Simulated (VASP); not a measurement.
# BaSrAl4: single point with PBE

BaSrAl4:

```
Ba Sr Al
1.0
     0.00000    4.20257    4.20257
     4.20257    0.00000    4.20257
     4.20257    4.20257    0.00000
Ba Sr Al
1 1 4
Direct
  0.00000 0.00000 0.00000
  0.75000 0.75000 0.75000
  0.87507 0.37498 0.37498
  0.37498 0.37498 0.37498
  0.37498 0.87507 0.37498
  0.37498 0.37498 0.87507
```

The cell was generated, and may not be a known phase.

```
Program             : VASP 6.6.1
Task                : single point
Functional          : PBE
Potentials or basis : VASP PAW PBE potentials, release 64 (Ba_sv, Sr_sv, Al)
Cutoff              : 520 eV
k mesh              : 8 × 8 × 8
Occupations         : gaussian, width 0.1 eV
Spin                : no spin polarisation
```

```json
{
  "Pressure": "0.3 GPa",
  "Largest force": "0.005 eV/Å",
  "Band gap on the k mesh": "zero (bands 16 and 17 overlap by 2.15 eV)"
}
```

Forces on the atoms (eV/Å):
```
Ba   0.000  0.000  0.000
Sr   0.000  0.000  0.000
Al   0.003 -0.003 -0.003
Al   0.003  0.003  0.003
Al  -0.003  0.003 -0.003
Al  -0.003 -0.003  0.003
```

Levels at points of the mesh, in eV from the Fermi level:
| k point | band 14 | band 15 | band 16 | band 17 | band 18 | band 19 |
| --- | --- | --- | --- | --- | --- | --- |
| (0.00, 0.00, 0.00) | -1.62 | -1.62 | -1.62 | -1.49 | -1.49 | 1.61 |
| (0.50, 0.00, 0.00) | -1.06 | -1.06 | 0.66 | 0.66 | 0.89 | 2.11 |
| (0.50, 0.50, 0.00) | -2.05 | 0.34 | 0.57 | 1.24 | 1.24 | 1.24 |

It took 2.7 min on 1 thread of Intel(R) Xeon(R) Platinum 8259CL CPU @ 2.50GHz (Skylake/Cascade Lake), with other jobs on the host, peak memory 0.38 GiB.

Caveat: spin-orbit coupling is left out, which moves the levels of the heavy elements.
